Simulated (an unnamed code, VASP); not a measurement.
# One calculation of Sn, two programs

The input INCAR:

```
SYSTEM = Sn
ALGO     = Normal         ! electronic algorithm
EDIFF    = 1E-8           ! SCF threshold, eV
ENCUT    = 520            ! plane-wave cutoff, eV
GGA      = PE             ! functional
ISIF     = 2              ! what is computed and relaxed
ISMEAR   = -1             ! smearing method
LASPH    = .TRUE.         ! aspherical terms in the spheres
LCHARG   = .FALSE.        ! write CHGCAR
LEFG     = .TRUE.       
LREAL    = .FALSE.        ! projectors in reciprocal space
LWAVE    = .FALSE.        ! write WAVECAR
NBANDS   = 21             ! bands
NELM     = 80             ! most SCF steps
PREC     = Accurate       ! precision mode
SIGMA    = 0.05           ! smearing width, eV
```

Contents of KPOINTS:

```
k-points
0
G
  12 12 12
  0 0 0
```

The input POSCAR:

```
Sn
1.0
   -2.9401404553      2.9401404553      1.5993019889
    2.9401404553     -2.9401404553      1.5993019889
    2.9401404553      2.9401404553     -1.5993019889
Sn
2
Direct
    0.7500000000      0.2500000000      0.5000000000
    0.0000000000      0.0000000000      0.0000000000
```

Input for the unnamed code:

```yaml
crystal:
  lattice:
    - [-2.9401404553, 2.9401404553, 1.5993019889]
    - [2.9401404553, -2.9401404553, 1.5993019889]
    - [2.9401404553, 2.9401404553, -1.5993019889]
  atoms:
    - { symbol: Sn, position: [0.75, 0.25, 0.5] }
    - { symbol: Sn, position: [0.0, 0.0, 0.0] }
kpoints:
  mp_grid: { grid: [12, 12, 12] }
  band_path:
    path:
      - [0.0, 0.0, 0.0]
      - [0.0, 0.0, 0.5]
      - [-0.5, 0.5, 0.5]
      - [0.0, 0.0, 0.0]
      - [0.3239715651, 0.3239715651, -0.3239715651]
      - [-0.3239715651, 0.6760284349, 0.3239715651]
      - [-0.5, 0.5, 0.5]
      - [0.0, 0.0, 0.5]
      - [0.25, 0.25, 0.25]
    npoints: 5
scf:
  occupations: { method: fermi_dirac, width: 0.05 }
hamiltonian:
  xc: pbe
  pseudopotentials: { kind: paw }
output:
  forces: true
  stress: true
  eigenvalues: true
  efg: { contact_densities: true }
```

Alike in both runs: task electric field gradients; functional PBE; k mesh 12 × 12 × 12; occupations fermi-dirac, width 0.05 eV; no spin polarisation.

```csv
,VASP,unnamed code
version,VASP 6.6.1,unnamed code
potentials or method,"VASP PAW PBE potentials, release 64 (Sn_d)","PAW with the unnamed code's default frozen-core files, scalar-relativistic"
plane-wave cutoff (eV),520,420
valence electrons in the cell,28,28
```

The unnamed code gave:

| Property | Result |
| --- | --- |
| pressure (GPa) | 1.3 |
| traceless stress, the component that is largest in VASP (GPa) | -0.06 |
| size of Vzz on the site where it differs most (V/Å²) | 39.4 |

Q: Estimate VASP's values.

A: Pressure (GPa): 1.3; traceless stress, the component that is largest in VASP (GPa): -0.06; size of Vzz on the site where it differs most (V/Å²): 38.1.
